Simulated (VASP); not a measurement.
# ZnSnN2 (R-3m) in VASP: single point with PBE

Aim: the single point of ZnSnN2 with PBE.

Program: VASP 6.6.1. These are calculated values, not measurements. Logs are shortened: lines on timing, memory, paths and dates and some standing lists are left out, and cuts for length are marked.

## (1) The cell of the first run

Symmetry: R-3m, No. 166, trigonal system. Conventional cell: a = 3.344 Å, b = 3.344 Å, c = 16.310 Å, α = 90.00°, β = 90.00°, γ = 120.00°. Within 3.2 Å of Zn (site symmetry -3m) lie 6 N at 2.43 Å. Within 3.0 Å of Sn (site symmetry -3m) lie 6 N at 2.30 Å. N (site symmetry 3m) has 3 Sn at 2.30 Å and 3 Zn at 2.43 Å within 3.0 Å.

## (2) Single point, PBE (strain +5.6%)

The input, INCAR:

```
PREC = Accurate
ENCUT = 520
EDIFF = 1E-6
ISMEAR = -1
SIGMA = 0.02
LREAL = F
LASPH = T
NELM = 100
ALGO = Normal
ISIF = 2
LWAVE = F
LCHARG = F
GGA = PE
NBANDS = 26
```

The input, KPOINTS:

```
regular mesh
0
Gamma
  10 10 10
```

The input, POSCAR:

```
ZnSnN2
1.0
    1.6718985477      0.9652710765      5.4366623062
   -1.6718985477      0.9652710765      5.4366623062
    0.0000000000     -1.9305421533      5.4366623061
Zn Sn N
1 1 2
Direct
    1.0000000000      0.0000000000      0.0000000000
    0.5000000000      0.5000000000      0.5000000000
    0.2429399986      0.2429399986      0.2429399986
    0.7570600014      0.7570600014      0.7570600014
```

Potentials or basis: VASP PAW PBE potentials, release 64 (Zn, Sn_d, N).

Started as:

```bash
$ cat potpaw_PBE.64/Zn/POTCAR potpaw_PBE.64/Sn_d/POTCAR potpaw_PBE.64/N/POTCAR > POTCAR
$ mpirun -np 1 vasp_std > vasp.out
```

OUTCAR:

```text
PREC = Accurate
   ENCUT = 520
   EDIFF = 1E-6
   ISMEAR = -1
   LREAL = F
   LASPH = T
   NELM = 100
   ISIF = 2
   GGA = PE

 ion  position               nearest neighbor table
   1  0.000  0.000  0.000-   2 3.33   2 3.33   2 3.33   2 3.33   2 3.33   2 3.33
   2  0.500  0.500  0.500-   3 2.30   3 2.30   4 2.30   4 2.30   3 2.30   4 2.30   1 3.33   1 3.33
                             1 3.33   1 3.33   1 3.33   1 3.33
   3  0.243  0.243  0.243-   2 2.30   2 2.30   2 2.30
   4  0.757  0.757  0.757-   2 2.30   2 2.30   2 2.30

  LATTYP: Found a trigonal (rhomboedric) cell.
 ALAT       =     5.7692538544
 COS(alpha) =     0.8320381927

  Lattice vectors:

 A1 = (   1.6718985477,   0.9652710765,   5.4366623062)
 A2 = (  -1.6718985477,   0.9652710765,   5.4366623062)
 A3 = (   0.0000000000,  -1.9305421533,   5.4366623061)

Analysis of symmetry for initial positions (statically):
=====================================================================
 Subroutine PRICEL returns:
 Original cell was already a primitive cell.

 Routine SETGRP: Setting up the symmetry group for a
 trigonal (rhombohedral) supercell.

 Subroutine GETGRP returns: Found 12 space group operations
 (whereof 12 operations were pure point group operations)
 out of a pool of 12 trial point group operations.

The static configuration has the point symmetry D_3d.

Analysis of symmetry for dynamics (positions and initial velocities):
=====================================================================
 Subroutine PRICEL returns:
 Original cell was already a primitive cell.

 Routine SETGRP: Setting up the symmetry group for a
 trigonal (rhombohedral) supercell.

 Subroutine GETGRP returns: Found 12 space group operations
 (whereof 12 operations were pure point group operations)
 out of a pool of 12 trial point group operations.

The dynamic configuration has the point symmetry D_3d.

 Subroutine INISYM returns: Found 12 space group operations
 (whereof 12 operations are pure point group operations),
 and found     1 'primitive' translations

----------------------------------------------------------------------------------------

                                     Primitive cell

  volume of cell :      52.6433

  direct lattice vectors                    reciprocal lattice vectors
     1.671898548  0.965271076  5.436662306     0.299061208  0.172663069  0.061312128
    -1.671898548  0.965271076  5.436662306    -0.299061208  0.172663069  0.061312128
[... 84 lines left out ...]
   LNONCOLLINEAR =      F non collinear calculations
   LSORBIT =      F    spin-orbit coupling
   LASPH  =      T    aspherical Exc in radial PAW
   ENCUT  =  520.0 eV  38.22 Ry    6.18 a.u.  10.73 10.73 10.73*2*pi/ulx,y,z
   NELM   =    100;   NELMIN=  2; NELMDL= -5     # of ELM steps
   EDIFF  = 0.1E-05   stopping-criterion for ELM
   LREAL  =      F    real-space projection
   EDIFFG = 0.1E-04   stopping-criterion for IOM
   NSW    =      0    number of steps for IOM
   IBRION =     -1    ionic relax: 0-MD 1-quasi-New 2-CG
   NFREE  =      0    steps in history (QN), initial steepest desc. (CG)
   ISIF   =      2    stress and relaxation
   ISYM   =      2    0-nonsym 1-usesym 2-fastsym
   POTIM  = 0.5000    time-step for ionic-motion
   TEBEG  =    0.0;   TEEND  =   0.0 temperature during run
   PSTRESS=    0.0 pullay stress
   NELECT =      36.0000    total number of electrons
   NUPDOWN=      -1.0000    fix difference up-down
   EMIN   =  10.00;   EMAX   =-10.00  energy-range for DOS
   EFERMI =   0.00;   METHOD = LEGACY
   ISMEAR =    -1;   SIGMA  =   0.02  broadening in eV -4-tet -1-fermi 0-gaus
   EFERMI_NEDOS =   21; number of points for ismear=-14 and -15
   IALGO  =     38    algorithm
   IMIX   =      4    mixing-type and parameters
     AMIX     =   0.40;   BMIX     =  1.00
     AMIX_MAG =   1.60;   BMIX_MAG =  1.00
  volume/ion in A,a.u.               =      13.16        88.81
  Fermi-wavevector in a.u.,A,eV,Ry     =   1.442319  2.725588 28.303992  2.080285
  Thomas-Fermi vector in A             =   2.560853
   LORBIT       =      0    0 simple, 1 ext, 2 COOP (PROOUT), +10 PAW based schemes
   GGA     = PE    functional components
   LHFCALC =     F    Hartree Fock is set to
   AEXX    =    0.0000 exact exchange contribution
   IVDW    =     0    specifies the selected vdW correction
   LEPSILON=     F    determine dielectric tensor
   LRPA    =     F    only Hartree local field effects (RPA)
 non-spin polarized calculation
  energy-cutoff  :      520.00
  volume of cell :       52.64
 maximum number of plane-waves:      1443
 NGX is ok and might be reduce to    48

 number of electron      35.9999999 magnetization

 Free energy of the ion-electron system (eV)
  ---------------------------------------------------
  ext. energy  EPLUGINS =         0.00000000
  ---------------------------------------------------
  free energy    TOTEN  =       -20.01405773 eV

  energy without entropy =      -20.01391067  energy(sigma->0) =      -20.01398420

 E-fermi :   5.7429     XC(G=0): -11.4708

 val. band max:        5.7032293724   @ k =  -0.2000   0.2000   0.0000
 cond. band min:       5.9023137472   @ k =   0.1000   0.1000   0.1000
 fundamental gap:      0.1990843747
 Fermi energy:         5.7428800609

 k-point     1 :       0.0000    0.0000    0.0000
  band No.  band energies     occupation
      1     -15.2046      2.00000
      2     -15.1863      2.00000
      3     -15.1863      2.00000
      4     -15.0872      2.00000
      5     -15.0872      2.00000
      6      -9.6223      2.00000
[... 685 lines left out ...]
     25      14.5854      0.00000
     26      15.8645      0.00000

 [... further k-points ...]
[... 5 lines left out ...]
  --------------------------------------------------------------------------------------
  -------------------------------------------------------------------------------------
  Total       -5.1472620     -5.1472620     -4.2031416      0.0000000     -0.0000000      0.0000000
  in kB     -156.6549176   -156.6549176   -127.9209808      0.0000000     -0.0000000      0.0000000
  external PRESSURE =    -147.0769387 kB  Pullay stress =       0.0000000 kB

 VOLUME and BASIS-vectors are now :
 -----------------------------------------------------------------------------
  energy-cutoff  :      520.00
  volume of cell :       52.64
      direct lattice vectors                 reciprocal lattice vectors
     1.671898548  0.965271076  5.436662306     0.299061208  0.172663069  0.061312128
    -1.671898548  0.965271076  5.436662306    -0.299061208  0.172663069  0.061312128
     0.000000000 -1.930542153  5.436662306     0.000000000 -0.345326138  0.061312128

 POSITION                                       TOTAL-FORCE (eV/Angst)
 -----------------------------------------------------------------------------------
      0.00000      0.00000      0.00000        -0.000000     -0.000000      0.000000
      0.00000     -0.00000      8.15499         0.000000     -0.000000      0.000000
      0.00000     -0.00000      3.96235        -0.000000     -0.000000      0.136314
      0.00000     -0.00000     12.34764        -0.000000      0.000000     -0.136314
 -----------------------------------------------------------------------------------
    total drift:                                0.000000      0.000000     -0.000000

  FREE ENERGIE OF THE ION-ELECTRON SYSTEM (eV)
  ---------------------------------------------------
  free  energy   TOTEN  =       -20.0140577280 eV

  energy  without entropy=      -20.0139106669  energy(sigma->0) =      -20.01398420
```

OSZICAR:

```text
N       E                     dE             d eps       ncg     rms          rms(c)
DAV:   1     0.304754166396E+03    0.30475E+03   -0.18186E+04  6190   0.214E+03
DAV:   2     0.160634084598E+02   -0.28869E+03   -0.27510E+03  6272   0.461E+02
DAV:   3    -0.222190896906E+02   -0.38282E+02   -0.37455E+02  6980   0.151E+02
DAV:   4    -0.236122061428E+02   -0.13931E+01   -0.13845E+01  7072   0.306E+01
DAV:   5    -0.236346995785E+02   -0.22493E-01   -0.22485E-01  7186   0.418E+00    0.107E+01
DAV:   6    -0.199535544197E+02    0.36811E+01   -0.88419E+00 10024   0.693E+01    0.526E+00
DAV:   7    -0.200563076495E+02   -0.10275E+00   -0.21924E+00  6188   0.125E+01    0.300E+00
DAV:   8    -0.200274224506E+02    0.28885E-01   -0.23047E-01  7524   0.376E+00    0.938E-01
DAV:   9    -0.200140617481E+02    0.13361E-01   -0.33853E-02  8462   0.180E+00    0.294E-01
DAV:  10    -0.200139218935E+02    0.13985E-03   -0.66808E-03  6686   0.532E-01    0.150E-01
DAV:  11    -0.200140735920E+02   -0.15170E-03   -0.55959E-04  6752   0.190E-01    0.321E-02
DAV:  12    -0.200140564611E+02    0.17131E-04   -0.12788E-04  7886   0.975E-02    0.184E-02
DAV:  13    -0.200140582431E+02   -0.17820E-05   -0.12481E-05  6416   0.354E-02    0.992E-03
DAV:  14    -0.200140577280E+02    0.51510E-06   -0.34510E-06  6730   0.136E-02
   1 F= -.20014058E+02 E0= -.20013984E+02  d E =-.147061E-03
```

It took 4.5 min on 1 thread of Intel Xeon 6975P-C (Granite Rapids), shared host; peak memory 0.42 GiB.

Results:

* Free energy: -20.0141 eV
* Pressure: -14.7 GPa
* Largest force: 0.136 eV/Å
* Band gap on the k mesh: zero (bands 18 and 19 overlap by 0.26 eV)

Forces on the atoms (eV/Å):
```
Zn   0.000  0.000  0.000
Sn   0.000  0.000  0.000
N    0.000  0.000  0.136
N    0.000  0.000 -0.136
```

Caveat: the cell differs from its parent crystal (strain +5.6%); the cell stands under tension; semilocal functionals underestimate gaps, and a narrow one can read as zero; spin-orbit coupling is left out, which moves the levels of the heavy elements.

The gap in the log of VASP goes by the Fermi energy; the results here count the filled bands.